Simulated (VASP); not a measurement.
# Si16C17 (a cell with a defect) in VASP: further runs, part 2 of 2

VASP 6.6.1. Earlier steps stand in the parts before.

## (3) Single point, PBE

INCAR reads:

```
PREC = Accurate
ENCUT = 520
EDIFF = 1E-6
ISMEAR = -1
SIGMA = 0.01
LREAL = Auto
LASPH = True
NELM = 120
ALGO = Normal
ISIF = 2
LWAVE = False
LCHARG = False
GGA = PE
NBANDS = 88
GGA_COMPAT = False
```

KPOINTS reads:

```
regular mesh
0
Gamma
  1 1 1
```

POSCAR reads:

```
Si16C17
1.0
    6.1879230300      0.0000000600      0.0000000000
   -3.0939615600      5.3588985100      0.0000000000
    0.0000000000      0.0000000000     10.1287833600
Si C
16 17
Direct
    0.3360698489      0.1635774550      0.9446956915
    0.1660532233      0.3292654240      0.4456152175
    0.0033339668      0.0028824953      0.6935366026
    0.0002747995     -0.0031013836      0.1932743480
    0.3481171017      0.6736382435      0.9534819392
    0.1591571304      0.8273121766      0.4436718449
   -0.0796921331      0.4561353420      0.6781639764
    0.0023610573      0.4964654574      0.1937611784
    0.8354887570      0.1643718291      0.9432171328
    0.6582161967      0.3228473085      0.4362070787
    0.5028763429      0.0004224692      0.6956876013
    0.5004745694     -0.0038403470      0.1957082040
    0.8388587803      0.6646089571      0.9404733680
    0.6671305347      0.8289076480      0.4448052486
    0.5070357942      0.4843112749      0.6870346371
    0.5008527890      0.4965257254      0.1947523143
    0.3343124013      0.1551652785      0.7564716045
    0.1685940137      0.3301995712      0.2537335343
    0.0003596133     -0.0007436230      0.5066474242
    0.0007156962     -0.0038052596      0.0026758396
    0.4104677427      0.6973974164      0.7612813628
    0.1655745360      0.8294409722      0.2542634104
   -0.0156435016      0.4876880941      0.4921148792
    0.0106229465      0.5021490880      0.0010030820
    0.8175642069      0.1479218070      0.7569317782
    0.6649912916      0.3266258834      0.2498396806
    0.4919540856     -0.0107040709      0.5062286178
    0.5061946294      0.0020660906      0.0101077293
    0.8412678479      0.6660579488      0.7512564668
    0.6684176367      0.8309353035      0.2551388363
    0.5038523621      0.4949181189      0.4991898652
    0.5056005521      0.4990896851      0.0058549974
    0.2147328183      0.5033883329      0.7021926274
```

Potentials or basis: VASP PAW PBE potentials, release 64 (Si, C).

Launch:

```console
$ cat potpaw_PBE.64/Si/POTCAR potpaw_PBE.64/C/POTCAR > POTCAR
$ mpirun -np 1 vasp_gam > vasp.out
```

OUTCAR:

```text
PREC = Accurate
   ENCUT = 520
   EDIFF = 1E-6
   ISMEAR = -1
   LREAL = Auto
   LASPH = True
   NELM = 120
   ISIF = 2
   GGA = PE

 ion  position               nearest neighbor table
   1  0.336  0.164  0.945-  20 1.89  28 1.90  32 1.90  17 1.91   5 3.07  11 3.08  13 3.08   9 3.09
                             4 3.09  16 3.10   9 3.10  12 3.10  13 3.11   3 3.11   5 3.12  15 3.13
   2  0.166  0.329  0.446-  19 1.87  23 1.88  31 1.89  18 1.94  15 3.05   3 3.06  10 3.07   6 3.08
                            14 3.09  14 3.10   6 3.10   8 3.11   7 3.11  16 3.11   4 3.12  10 3.12
   3  0.003  0.003  0.694-  17 1.89  25 1.89  19 1.89  29 1.90  15 3.05   2 3.06   9 3.08  13 3.09
                            11 3.09   6 3.09  14 3.10   7 3.10  11 3.10   1 3.11  15 3.14
   4  0.000  0.997  0.193-  30 1.89  22 1.89  18 1.89  20 1.93   8 3.08   6 3.09  12 3.09  16 3.09
                            16 3.09   1 3.09   9 3.10  12 3.10   8 3.10  14 3.11   2 3.12  13 3.12
   5  0.348  0.674  0.953-  28 1.85  32 1.86  24 1.87  21 1.98  12 3.00  16 3.02   9 3.03   8 3.06
                            13 3.07   1 3.07   1 3.12  13 3.13  11 3.14
   6  0.159  0.827  0.444-  19 1.88  23 1.89  27 1.89  22 1.92  14 3.05  10 3.08   2 3.08   4 3.09
                             8 3.09   3 3.09   2 3.10  12 3.11  10 3.11   7 3.12  14 3.14  11 3.15
   7  0.920  0.456  0.678-  33 1.71  29 1.76  25 1.86  23 1.92  15 2.65  11 2.72  10 2.82   3 3.10
                            13 3.10   2 3.11   6 3.12   9 3.13
   8  0.002  0.496  0.194-  18 1.88  22 1.89  26 1.90  24 1.95   5 3.06  10 3.07  16 3.08   4 3.08
                            12 3.09   6 3.09   9 3.10  12 3.10   4 3.10  16 3.10   2 3.11  13 3.12
   9  0.835  0.164  0.943-  20 1.89  25 1.89  28 1.89  24 1.90   5 3.03  11 3.08   3 3.08  13 3.09
                             1 3.09   4 3.10   8 3.10   1 3.10  13 3.10  12 3.12   7 3.13
  10  0.658  0.323  0.436-  23 1.84  31 1.86  26 1.89  27 1.92   7 2.82  12 3.00  16 3.02  15 3.04
                             2 3.07   8 3.07   6 3.08  14 3.09  14 3.11   6 3.11   2 3.12  11 3.15
  11  0.503  0.000  0.696-  21 1.79  25 1.80  17 1.84  27 1.92   7 2.72  15 2.98   9 3.08   1 3.08
                             3 3.09   3 3.10  14 3.11   5 3.14  10 3.15   6 3.15
  12  0.500  0.996  0.196-  26 1.85  28 1.88  30 1.88  22 1.89  10 3.00   5 3.00   8 3.09   4 3.09
                            16 3.09  14 3.09  16 3.10   4 3.10   8 3.10   1 3.10   6 3.11   9 3.12
  13  0.839  0.665  0.940-  20 1.89  24 1.89  32 1.90  29 1.92   5 3.07   1 3.08   9 3.09   3 3.09
                             7 3.10   9 3.10   1 3.11   4 3.12   8 3.12  15 3.12   5 3.13  16 3.15
  14  0.667  0.829  0.445-  31 1.87  19 1.89  27 1.90  30 1.92   6 3.05  15 3.07  10 3.09   2 3.09
                            12 3.09   2 3.10  16 3.10   3 3.10  10 3.11   4 3.11  11 3.11   6 3.14
  15  0.507  0.484  0.687-  21 1.86  33 1.88  17 1.90  31 1.90  29 1.91   7 2.65  11 2.98  10 3.04
                             3 3.05   2 3.05  14 3.07  13 3.12   1 3.13   3 3.14
  16  0.501  0.497  0.195-  26 1.88  18 1.88  30 1.89  32 1.91   5 3.02  10 3.02   8 3.08  12 3.09
                             4 3.09   4 3.09  12 3.10  14 3.10   1 3.10   8 3.10   2 3.11  13 3.15
  17  0.334  0.155  0.756-  11 1.84   3 1.89  15 1.90   1 1.91
  18  0.169  0.330  0.254-  16 1.88   8 1.88   4 1.89   2 1.94
  19  0.000  0.999  0.507-   2 1.87   6 1.88  14 1.89   3 1.89
  20  0.001  0.996  0.003-   9 1.89  13 1.89   1 1.89   4 1.93
  21  0.410  0.697  0.761-  33 1.35  11 1.79  15 1.86   5 1.98
  22  0.166  0.829  0.254-   8 1.89   4 1.89  12 1.89   6 1.92
[... 8 lines left out ...]
  31  0.504  0.495  0.499-  10 1.86  14 1.87   2 1.89  15 1.90
  32  0.506  0.499  0.006-   5 1.86   1 1.90  13 1.90  16 1.91
  33  0.215  0.503  0.702-  21 1.35   7 1.71  15 1.88

  LATTYP: Found a hexagonal cell.
 ALAT       =     6.1879230300
 C/A-ratio  =     1.6368631786

  Lattice vectors:

 A1 = (   6.1879230300,   0.0000000600,   0.0000000000)
 A2 = (  -3.0939615600,   5.3588985100,   0.0000000000)
 A3 = (   0.0000000000,   0.0000000000,  10.1287833600)

Analysis of symmetry for initial positions (statically):
[... 153 lines left out ...]
 SYSTEM =  unknown system
   PREC   = accura    normal or accurate (medium, high low for compatibility)
   ISTART =      0    job   : 0-new  1-cont  2-samecut
   ICHARG =      2    charge: 1-file 2-atom 10-const
   ISPIN  =      1    spin polarized calculation?
   LNONCOLLINEAR =      F non collinear calculations
   LSORBIT =      F    spin-orbit coupling
   LASPH  =      T    aspherical Exc in radial PAW
   ENCUT  =  520.0 eV  38.22 Ry    6.18 a.u.  11.51 11.51 18.83*2*pi/ulx,y,z
   NELM   =    120;   NELMIN=  2; NELMDL= -5     # of ELM steps
   EDIFF  = 0.1E-05   stopping-criterion for ELM
   LREAL  =      T    real-space projection
   EDIFFG = 0.1E-04   stopping-criterion for IOM
   NSW    =      0    number of steps for IOM
   IBRION =     -1    ionic relax: 0-MD 1-quasi-New 2-CG
   NFREE  =      0    steps in history (QN), initial steepest desc. (CG)
   ISIF   =      2    stress and relaxation
   ISYM   =      2    0-nonsym 1-usesym 2-fastsym
   POTIM  = 0.5000    time-step for ionic-motion
   TEBEG  =    0.0;   TEEND  =   0.0 temperature during run
   PSTRESS=    0.0 pullay stress
   NELECT =     132.0000    total number of electrons
   NUPDOWN=      -1.0000    fix difference up-down
   EMIN   =  10.00;   EMAX   =-10.00  energy-range for DOS
   EFERMI =   0.00;   METHOD = LEGACY
   ISMEAR =    -1;   SIGMA  =   0.01  broadening in eV -4-tet -1-fermi 0-gaus
   EFERMI_NEDOS =   21; number of points for ismear=-14 and -15
   IALGO  =     38    algorithm
   IMIX   =      4    mixing-type and parameters
     AMIX     =   0.40;   BMIX     =  1.00
     AMIX_MAG =   1.60;   BMIX_MAG =  1.00
  volume/ion in A,a.u.               =      10.18        68.68
  Fermi-wavevector in a.u.,A,eV,Ry     =   1.199150  2.266065 19.564648  1.437961
  Thomas-Fermi vector in A             =   2.335020
   LORBIT       =      0    0 simple, 1 ext, 2 COOP (PROOUT), +10 PAW based schemes
   GGA     = PE    functional components
   LHFCALC =     F    Hartree Fock is set to
   AEXX    =    0.0000 exact exchange contribution
   IVDW    =     0    specifies the selected vdW correction
   LEPSILON=     F    determine dielectric tensor
   LRPA    =     F    only Hartree local field effects (RPA)
 non-spin polarized calculation
  energy-cutoff  :      520.00
  volume of cell :      335.88
 maximum number of plane-waves:      4519
 NGX is ok and might be reduce to    48

 number of electron     131.9999999 magnetization

 Free energy of the ion-electron system (eV)
  ---------------------------------------------------
  ext. energy  EPLUGINS =         0.00000000
  ---------------------------------------------------
  free energy    TOTEN  =      -225.14169115 eV

  energy without entropy =     -225.14169115  energy(sigma->0) =     -225.14169115

 E-fermi :   8.8194     XC(G=0): -11.3292

 val. band max:        8.5723251761   @ k =   0.0000   0.0000   0.0000
 cond. band min:       9.3586982146   @ k =   0.0000   0.0000   0.0000
 fundamental gap:      0.7863730385
 Fermi energy:         8.8194044827

 k-point     1 :       0.0000    0.0000    0.0000
  band No.  band energies     occupation
      1      -7.9668      2.00000
      2      -6.6431      2.00000
      3      -6.0104      2.00000
      4      -5.2289      2.00000
      5      -3.8313      2.00000
      6      -3.7842      2.00000
[... 70 lines left out ...]
     77      12.8352      0.00000
     78      12.9418      0.00000
 [bands above 78 left out]

------------------------ aborting loop because EDIFF is reached ----------------------------------------

  FORCE on cell =-STRESS in cart. coord.  units (eV):
  Direction    XX          YY          ZZ          XY          YZ          ZX
  --------------------------------------------------------------------------------------
  -------------------------------------------------------------------------------------
  Total       43.4464814     30.8818180     -8.7825801      4.7746409      2.1473703      3.2163583
  in kB      207.2466278    147.3111844    -41.8943040     22.7757965     10.2432978     15.3425407
  external PRESSURE =     104.2211694 kB  Pullay stress =       0.0000000 kB

 VOLUME and BASIS-vectors are now :
 -----------------------------------------------------------------------------
  energy-cutoff  :      520.00
  volume of cell :      335.88
      direct lattice vectors                 reciprocal lattice vectors
     6.187923030  0.000000060  0.000000000     0.161605112  0.093302757  0.000000000
    -3.093961560  5.358898510  0.000000000    -0.000000002  0.186605511  0.000000000
     0.000000000  0.000000000 10.128783360     0.000000000  0.000000000  0.098728541

 POSITION                                       TOTAL-FORCE (eV/Angst)
 -----------------------------------------------------------------------------------
      1.57347      0.87660      9.56862         0.003464      0.003761      0.007299
      0.00879      1.76450      4.51354        -0.001094      0.000247      0.003441
      0.01171      0.01545      7.02468        -0.005582     -0.004419      0.002140
     -3.08267      5.34228      1.95763         0.003253      0.002261      0.011124
      0.06991      3.60996      9.65761         0.003562     -0.002180      0.002468
     -1.57482      4.43348      4.49386        -0.001425      0.001868      0.005005
[... 25 lines left out ...]
      1.58445      2.67457      0.05930         0.007437     -0.000958     -0.001149
     -0.22871      2.69761      7.11236        -0.049395     -0.080758     -0.058428
 -----------------------------------------------------------------------------------
    total drift:                               -0.063242      0.040341     -0.024207

  FREE ENERGIE OF THE ION-ELECTRON SYSTEM (eV)
  ---------------------------------------------------
  free  energy   TOTEN  =      -225.1416911461 eV

  energy  without entropy=     -225.1416911460  energy(sigma->0) =     -225.14169115
```

It took 74 s on 1 thread of Intel Xeon 8481C, shared host; peak memory 0.4 GiB.

What came out:

| Quantity | Value |
| --- | --- |
| Free energy | -225.1417 eV |
| Pressure | 10.4 GPa |
| Largest force | 0.111 eV/Å |
| Band gap on the k mesh | 0.79 eV |

Forces on the atoms (eV/Å):
```
Si   0.003  0.004  0.007
Si  -0.001  0.000  0.003
Si  -0.006 -0.004  0.002
Si   0.003  0.002  0.011
Si   0.004 -0.002  0.002
Si  -0.001  0.002  0.005
Si   0.017  0.005  0.011
Si  -0.004  0.004  0.007
Si  -0.005  0.004  0.004
Si   0.007  0.004  0.006
Si   0.010  0.008 -0.003
Si  -0.001  0.003  0.002
Si   0.000 -0.006  0.010
Si   0.005  0.003  0.006
Si   0.005 -0.010 -0.009
Si   0.002 -0.001  0.003
C    0.004 -0.010 -0.011
C   -0.003  0.012 -0.010
C    0.007 -0.002  0.004
C   -0.005  0.010 -0.005
C    0.020  0.060  0.052
C    0.004  0.002 -0.015
C   -0.007 -0.004  0.006
C    0.000 -0.005 -0.005
C   -0.001 -0.003 -0.001
C   -0.004  0.010 -0.001
C    0.004  0.001 -0.002
C   -0.007 -0.002  0.003
C   -0.002 -0.003 -0.009
C   -0.001  0.000 -0.013
C   -0.005  0.000 -0.003
C    0.007 -0.001 -0.001
C   -0.049 -0.081 -0.058
```

Stress tensor (GPa, compression positive):
```
20.72  2.28  1.53
 2.28 14.73  1.02
 1.53  1.02 -4.19
```

Levels at points of the mesh, in eV from the valence-band top:
```tsv
k point	band 62	band 63	band 64	band 65	band 66	band 67	band 68	band 69	band 70	band 71
(0.00, 0.00, 0.00)	-0.82	-0.39	-0.27	-0.22	0.00	0.79	1.40	1.76	2.06	2.25
```

Caveat: the k points lie up to 1.17 Å⁻¹ apart, too coarse for converged energies, forces and pressures.
